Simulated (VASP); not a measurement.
# InP (P1) in VASP: single point with PBE

Aim: the single point of InP with PBE.

Everything below comes from runs of VASP 6.6.1. Logs are shortened: lines on timing, memory, paths and dates and some standing lists are left out, and cuts for length are marked.

## (1) The cell of the first run

The typed cell holds 16 atoms: a = 8.289 Å, b = 8.289 Å, c = 8.289 Å, α = 60.00°, β = 60.00°, γ = 60.00°.

## (2) Single point, PBE

INCAR

```
  ALGO = Normal
  EDIFF = 1E-7
  ENCUT = 520
  GGA = PE
  ISIF = 2
  ISMEAR = -1
  LASPH = T
  LCHARG = F
  LREAL = Auto
  LWAVE = F
  NBANDS = 86
  NELM = 100
  PREC = Accurate
  SIGMA = 0.02
```

KPOINTS

```
Automatic mesh
0
Gamma
  2 2 2
  0.5 0.5 0.5
```

POSCAR

```
InP
1.0
   -5.8610000000     -5.8610000000      0.0000000000
   -5.8610000000      0.0000000000     -5.8610000000
    0.0000000000     -5.8610000000     -5.8610000000
In P
8 8
Direct
    0.5033136837      0.5040606552      0.4972224023
    0.0039885685      0.4994284252      0.5011769323
    0.5039090599     -0.0026019451      0.5025429108
   -0.0021300973     -0.0042908207      0.5118388500
    0.4950505033      0.4960233749      0.0098135131
   -0.0093487459      0.5092233407      0.0036906671
    0.5005121140     -0.0004628050     -0.0009999147
    0.0004841324     -0.0009128988     -0.0010831769
    0.1327132742      0.1195337826      0.1294317523
    0.6258402150      0.1192945743      0.1203322812
    0.1236348746      0.6236468179      0.1214912131
    0.6203832111      0.6284354206      0.1250470909
    0.1350309674      0.1238412387      0.6256948473
    0.6298222146      0.1267254735      0.6101023716
    0.1291177274      0.6201303532      0.6265847125
    0.6390923904      0.6223546323      0.6236818802
```

Potentials or basis: VASP PAW PBE potentials, release 64 (In_d, P).

Command:

```sh
cat potpaw_PBE.64/In_d/POTCAR potpaw_PBE.64/P/POTCAR > POTCAR
mpirun -np 1 vasp_std > vasp.out
```

OUTCAR:

```text
EDIFF = 1E-7
   ENCUT = 520
   GGA = PE
   ISIF = 2
   ISMEAR = -1
   LASPH = T
   LREAL = Auto
   NELM = 100
   PREC = Accurate

 ion  position               nearest neighbor table
   1  0.503  0.504  0.497-  12 2.52  15 2.53  14 2.56  16 2.58
   2  0.004  0.499  0.501-  16 2.47  15 2.51  13 2.54  11 2.57
   3  0.504  0.997  0.503-  14 2.46  13 2.50  16 2.54  10 2.59
   4  0.998  0.996  0.512-  14 2.50  15 2.54  13 2.57   9 2.59
   5  0.495  0.496  0.010-  11 2.52  12 2.53  10 2.55  16 2.62
   6  0.991  0.509  0.004-  11 2.47  12 2.51  15 2.55   9 2.64
[... 8 lines left out ...]
  15  0.129  0.620  0.627-   2 2.51   1 2.53   4 2.54   6 2.55
  16  0.639  0.622  0.624-   2 2.47   3 2.54   1 2.58   5 2.62

  LATTYP: Found a face centered cubic cell.
 ALAT       =    11.7220000000

  Lattice vectors:

 A1 = (  -5.8610000000,  -5.8610000000,   0.0000000000)
 A2 = (  -5.8610000000,   0.0000000000,  -5.8610000000)
 A3 = (   0.0000000000,  -5.8610000000,  -5.8610000000)

Analysis of symmetry for initial positions (statically):
=====================================================================
 Subroutine PRICEL returns:
 Original cell was already a primitive cell.

 Routine SETGRP: Setting up the symmetry group for a
 face centered cubic supercell.

 Subroutine GETGRP returns: Found  1 space group operations
 (whereof  1 operations were pure point group operations)
 out of a pool of 48 trial point group operations.

The static configuration has the point symmetry C_1 .

Analysis of symmetry for dynamics (positions and initial velocities):
=====================================================================
 Subroutine PRICEL returns:
 Original cell was already a primitive cell.

 Routine SETGRP: Setting up the symmetry group for a
 face centered cubic supercell.

 Subroutine GETGRP returns: Found  1 space group operations
 (whereof  1 operations were pure point group operations)
 out of a pool of 48 trial point group operations.

The dynamic configuration has the point symmetry C_1 .

 Subroutine INISYM returns: Found  1 space group operations
 (whereof  1 operations are pure point group operations),
 and found     1 'primitive' translations

----------------------------------------------------------------------------------------

                                     Primitive cell

  volume of cell :     402.6662

  direct lattice vectors                    reciprocal lattice vectors
    -5.861000000 -5.861000000  0.000000000    -0.085309674 -0.085309674  0.085309674
    -5.861000000  0.000000000 -5.861000000    -0.085309674  0.085309674 -0.085309674
     0.000000000 -5.861000000 -5.861000000     0.085309674 -0.085309674 -0.085309674

  length of vectors
     8.288705689  8.288705689  8.288705689     0.147760690  0.147760690  0.147760690

  position of ions in fractional coordinates (direct lattice)
     0.503313684  0.504060655  0.497222402
     0.003988568  0.499428425  0.501176932
     0.503909060  0.997398055  0.502542911
     0.997869903  0.995709179  0.511838850
     0.495050503  0.496023375  0.009813513
     0.990651254  0.509223341  0.003690667
[... 8 lines left out ...]
     0.129117727  0.620130353  0.626584712
     0.639092390  0.622354632  0.623681880

  ion indices of the primitive-cell ions
   primitive index   ion index
                 1           1
                 2           2
                 3           3
                 4           4
                 5           5
                 6           6
[... 8 lines left out ...]
                15          15
                16          16

----------------------------------------------------------------------------------------

 KPOINTS: Automatic mesh

Automatic generation of k-mesh.
 Grid dimensions read from file:
 generate k-points for:    2    2    2

 Generating k-lattice:

  Cartesian coordinates                     Fractional coordinates (reciprocal lattice)
    -0.042654837 -0.042654837  0.042654837     0.500000000  0.000000000  0.000000000
    -0.042654837  0.042654837 -0.042654837     0.000000000  0.500000000  0.000000000
     0.042654837 -0.042654837 -0.042654837     0.000000000  0.000000000  0.500000000

  Length of vectors
     0.073880345  0.073880345  0.073880345

  Shift w.r.t. Gamma in fractional coordinates (k-lattice)
     0.500000000  0.500000000  0.500000000

 Subroutine IBZKPT returns following result:
 ===========================================

 Found     16 irreducible k-points:

 Following reciprocal coordinates:
            Coordinates               Weight
  0.250000  0.250000  0.250000      2.000000
  0.250000  0.000000  0.000000      2.000000
  0.000000  0.000000 -0.250000      2.000000
  0.000000  0.250000  0.000000      2.000000
 -0.250000  0.250000  0.250000      2.000000
  0.250000 -0.250000  0.250000      2.000000
[... 8 lines left out ...]
  0.000000  0.250000  0.500000      2.000000
  0.500000  0.250000  0.000000      2.000000
   k-points           NKPTS =     16   k-points in BZ     NKDIM =     16   number of bands    NBANDS=     86
   number of dos      NEDOS =    301   number of ions     NIONS =     16
   total plane-waves  NPLWV = 262144
   dimension x,y,z NGX =    64 NGY =   64 NGZ =   64
   dimension x,y,z NGXF=   128 NGYF=  128 NGZF=  128
   ions per type =               8   8
   NGX,Y,Z   is equivalent  to a cutoff of  12.84, 12.84, 12.84 a.u.
   NGXF,Y,Z  is equivalent  to a cutoff of  25.67, 25.67, 25.67 a.u.
 SYSTEM =  unknown system
   PREC   = accura    normal or accurate (medium, high low for compatibility)
   ISTART =      0    job   : 0-new  1-cont  2-samecut
   ICHARG =      2    charge: 1-file 2-atom 10-const
   ISPIN  =      1    spin polarized calculation?
   LNONCOLLINEAR =      F non collinear calculations
   LSORBIT =      F    spin-orbit coupling
   LASPH  =      T    aspherical Exc in radial PAW
   ENCUT  =  520.0 eV  38.22 Ry    6.18 a.u.  15.41 15.41 15.41*2*pi/ulx,y,z
   NELM   =    100;   NELMIN=  2; NELMDL= -5     # of ELM steps
   EDIFF  = 0.1E-06   stopping-criterion for ELM
   LREAL  =      T    real-space projection
   EDIFFG = 0.1E-05   stopping-criterion for IOM
   NSW    =      0    number of steps for IOM
   IBRION =     -1    ionic relax: 0-MD 1-quasi-New 2-CG
   NFREE  =      0    steps in history (QN), initial steepest desc. (CG)
   ISIF   =      2    stress and relaxation
   ISYM   =      2    0-nonsym 1-usesym 2-fastsym
   POTIM  = 0.5000    time-step for ionic-motion
   TEBEG  =    0.0;   TEEND  =   0.0 temperature during run
   PSTRESS=    0.0 pullay stress
   NELECT =     144.0000    total number of electrons
   NUPDOWN=      -1.0000    fix difference up-down
   EMIN   =  10.00;   EMAX   =-10.00  energy-range for DOS
   EFERMI =   0.00;   METHOD = LEGACY
   ISMEAR =    -1;   SIGMA  =   0.02  broadening in eV -4-tet -1-fermi 0-gaus
   EFERMI_NEDOS =   21; number of points for ismear=-14 and -15
   IALGO  =     38    algorithm
   IMIX   =      4    mixing-type and parameters
     AMIX     =   0.40;   BMIX     =  1.00
     AMIX_MAG =   1.60;   BMIX_MAG =  1.00
  volume/ion in A,a.u.               =      25.17       169.83
  Fermi-wavevector in a.u.,A,eV,Ry     =   1.162021  2.195901 18.371846  1.350293
  Thomas-Fermi vector in A             =   2.298587
   LORBIT       =      0    0 simple, 1 ext, 2 COOP (PROOUT), +10 PAW based schemes
   GGA     = PE    functional components
   LHFCALC =     F    Hartree Fock is set to
   AEXX    =    0.0000 exact exchange contribution
   IVDW    =     0    specifies the selected vdW correction
   LEPSILON=     F    determine dielectric tensor
   LRPA    =     F    only Hartree local field effects (RPA)
 non-spin polarized calculation
  energy-cutoff  :      520.00
  volume of cell :      402.67
 maximum number of plane-waves:     10858
 NGX is ok and might be reduce to    64
   NGX = 31   NGY = 31   NGZ = 31

 number of electron     143.9999996 magnetization

 Free energy of the ion-electron system (eV)
  ---------------------------------------------------
  ext. energy  EPLUGINS =         0.00000000
  ---------------------------------------------------
  free energy    TOTEN  =       -66.81541400 eV

  energy without entropy =      -66.81541400  energy(sigma->0) =      -66.81541400

 E-fermi :   5.5470     XC(G=0):  -9.2838

 val. band max:        5.0848402115   @ k =   0.2500   0.2500   0.2500
 cond. band min:       6.7020015750   @ k =   0.0000   0.0000  -0.2500
 fundamental gap:      1.6171613635
 Fermi energy:         5.5470487374

 k-point     1 :       0.2500    0.2500    0.2500
  band No.  band energies     occupation
      1      -9.2065      2.00000
      2      -9.1936      2.00000
      3      -9.1822      2.00000
      4      -9.1518      2.00000
      5      -9.1438      2.00000
      6      -9.1293      2.00000
[... 76 lines left out ...]
     83       8.2132      0.00000
     84       9.4051      0.00000

 k-point     2 :       0.2500    0.0000    0.0000
  band No.  band energies     occupation
      1      -9.2069      2.00000
      2      -9.1943      2.00000
      3      -9.1814      2.00000
      4      -9.1538      2.00000
      5      -9.1413      2.00000
      6      -9.1267      2.00000
[... 1207 lines left out ...]
     83       9.3222      0.00000
     84       9.3787      0.00000

 k-point    16 :       0.5000    0.2500    0.0000
  band No.  band energies     occupation
      1      -9.1850      2.00000
      2      -9.1764      2.00000
      3      -9.1642      2.00000
      4      -9.1512      2.00000
      5      -9.1430      2.00000
      6      -9.1152      2.00000
[... 76 lines left out ...]
     83       9.3960      0.00000
     84       9.4465      0.00000
 [bands above 84 left out]

------------------------ aborting loop because EDIFF is reached ----------------------------------------

  FORCE on cell =-STRESS in cart. coord.  units (eV):
  Direction    XX          YY          ZZ          XY          YZ          ZX
  --------------------------------------------------------------------------------------
  -------------------------------------------------------------------------------------
  Total        8.6977336      8.6052555      8.5009552      2.9766084     -1.0793574      0.1482803
  in kB       34.6076035     34.2396400     33.8246373     11.8436924     -4.2946789      0.5899959
  external PRESSURE =      34.2239603 kB  Pullay stress =       0.0000000 kB

 VOLUME and BASIS-vectors are now :
 -----------------------------------------------------------------------------
  energy-cutoff  :      520.00
  volume of cell :      402.67
      direct lattice vectors                 reciprocal lattice vectors
    -5.861000000 -5.861000000  0.000000000    -0.085309674 -0.085309674  0.085309674
    -5.861000000  0.000000000 -5.861000000    -0.085309674  0.085309674 -0.085309674
     0.000000000 -5.861000000 -5.861000000     0.085309674 -0.085309674 -0.085309674

 POSITION                                       TOTAL-FORCE (eV/Angst)
 -----------------------------------------------------------------------------------
     -5.90422     -5.86414     -5.86852        -0.010161     -0.326061     -0.156066
     -2.95053     -2.96078     -5.86455        -0.206386     -0.045198      0.414413
     -8.79916     -5.89882     -8.79115         0.071611      0.298312      0.685433
    -11.68437     -8.84840     -8.83574        -0.489353     -0.017734      0.382066
     -5.80868     -2.95901     -2.96471        -0.223996      0.162249      0.516384
     -8.79077     -5.82784     -3.00619         0.415327     -0.229417      0.878122
[... 8 lines left out ...]
     -4.39134     -4.42917     -7.30700        -0.100152     -0.114505     -0.261296
     -7.39334     -7.40112     -7.30302         0.760170      0.312894     -0.382082
 -----------------------------------------------------------------------------------
    total drift:                                0.030511      0.041733      0.003096

  FREE ENERGIE OF THE ION-ELECTRON SYSTEM (eV)
  ---------------------------------------------------
  free  energy   TOTEN  =       -66.8154139988 eV

  energy  without entropy=      -66.8154139988  energy(sigma->0) =      -66.81541400
```

Wall time 89 min (1 thread of Intel Xeon 8259CL, shared host); peak memory 0.74 GiB.

Results:

```yaml
Free_energy: -66.8154 eV
Pressure: 3.4 GPa
Largest_force: 1.052 eV/Å
Band_gap_on_the_k_mesh: 1.62 eV
```

Forces on the atoms (eV/Å):
```
In  -0.010 -0.326 -0.156
In  -0.206 -0.045  0.414
In   0.072  0.298  0.685
In  -0.489 -0.018  0.382
In  -0.224  0.162  0.516
In   0.415 -0.229  0.878
In  -0.247  0.540  0.413
In  -0.257 -0.320 -0.308
P    0.289  0.645 -0.447
P   -0.253 -0.368 -0.468
P   -0.149 -0.341 -0.463
P    0.079 -0.015  0.102
P    0.336  0.366 -0.008
P   -0.015 -0.548 -0.898
P   -0.100 -0.115 -0.261
P    0.760  0.313 -0.382
```

Levels at points of the mesh, in eV from the valence-band top:
```csv
k point,band 70,band 71,band 72,band 73,band 74,band 75
"(0.25, 0.25, 0.25)",-0.64,-0.13,0.00,1.71,1.76,2.08
```

Caveat: the cell stands under pressure; the atoms stand as in a frame of molecular dynamics; spin-orbit coupling is left out, which moves the levels of the heavy elements; a shifted mesh leaves out Γ, where band edges can lie; forces of over 1 eV/Å act on the atoms, so gaps and moduli don't describe the material at rest. A k mesh can miss the band edges.
